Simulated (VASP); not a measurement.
A run of VASP 6.6.1:

The input INCAR:

```
SYSTEM = ZrSi3O8
  PREC = Accurate
  ENCUT = 520
  EDIFF = 1E-6
  ISMEAR = -1
  SIGMA = 0.02
  LREAL = .False.
  LASPH = .True.
  NELM = 100
  ALGO = Normal
  ISIF = 2
  LWAVE = .False.
  LCHARG = .False.
  GGA = PE
  NBANDS = 48
```

The input KPOINTS:

```
Automatic mesh
0
Gamma
  8 4 6
  0 0 0
```

Contents of POSCAR:

```
ZrSi3O8
1.0
    3.5524316289      0.0000000000      0.0000000000
    0.0000000000      5.7719802376      0.0000000000
    0.0000000000      0.0000000000      6.3562958369
Si Zr O
3 1 8
Direct
    0.5000000000      0.2530027724      0.5758626552
    0.5000000000      0.7469972276      0.5758626552
    0.0000000000      0.5000000000     -0.0957502369
    0.0000000000      0.0000000000     -0.0493609041
    0.5000000000      0.0000000000      0.4292899551
    0.0000000000      0.2928911198      0.0861155893
    0.0000000000      0.2679109011      0.6666403365
    0.5000000000      0.0000000000      0.7982246926
    0.5000000000      0.5000000000      0.4354152892
    0.0000000000      0.7071088802      0.0861155893
    0.0000000000      0.7320890989      0.6666403365
    0.5000000000      0.5000000000      0.8249440420
```

Potentials or basis: VASP PAW PBE potentials, release 64 (Si, Zr_sv, O).

The run is started by

```bash
$ cat potpaw_PBE.64/Si/POTCAR potpaw_PBE.64/Zr_sv/POTCAR potpaw_PBE.64/O/POTCAR > POTCAR
$ mpirun -np 1 vasp_std > vasp.out
```

Hardware: 1 thread of Intel(R) Xeon(R) Platinum 8259CL CPU @ 2.50GHz (Skylake/Cascade Lake) (shared host).

Task: Estimate the wall time of this run.

Result: Run time: 5.4 min on 1 thread of Intel(R) Xeon(R) Platinum 8259CL CPU @ 2.50GHz (Skylake/Cascade Lake) (shared host), peak memory 0.43 GiB. Counts: scf iterations 15, k points 60.
